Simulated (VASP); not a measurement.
Runs of VASP 6.6.1 on MgTl. The structure is that of space group Pm-3m (No. 221), or close to it. The cells are those of the table. 

```tsv
cell	gap on the mesh (eV)	pressure (GPa)
a = 3.635 Å, angles 91.1°, 2 atoms	none	(a)
a = 3.635, b = 3.635, c = 3.599 Å, 2 atoms	none	-2.3
a = 3.671, b = 3.671, c = 3.635 Å, 2 atoms	none	-3.3
a = 3.635, b = 3.635, c = 3.708 Å, 2 atoms	none	-3.3
```

Alike in all rows: task electric field gradients; level LDA; potentials or basis VASP PAW LDA potentials, release 64 (Mg, Tl_d); no spin polarisation; k mesh 9 × 9 × 9; cutoff (eV) 520; smearing fermi-dirac 0.05 eV.

Q: Estimate the missing entries.

A: (a) -2.7.

Caveats: spin-orbit coupling is left out, which moves the levels of the heavy elements; the cell stands under tension (at least some runs).

A k mesh can miss the band edges, and the runs leave out spin-orbit coupling on Tl.

A gap of «none» marks levels without a gap at the run's occupations.

Run times: 4 timed runs behind this (inputs of 2 atoms) took 23 to 50 s of wall time each, on one MPI rank of Intel Xeon (Emerald Rapids) or Intel Xeon 8481C. Launch command: `mpirun -np 1 vasp_std > vasp.out`. The hosts were shared with other jobs.
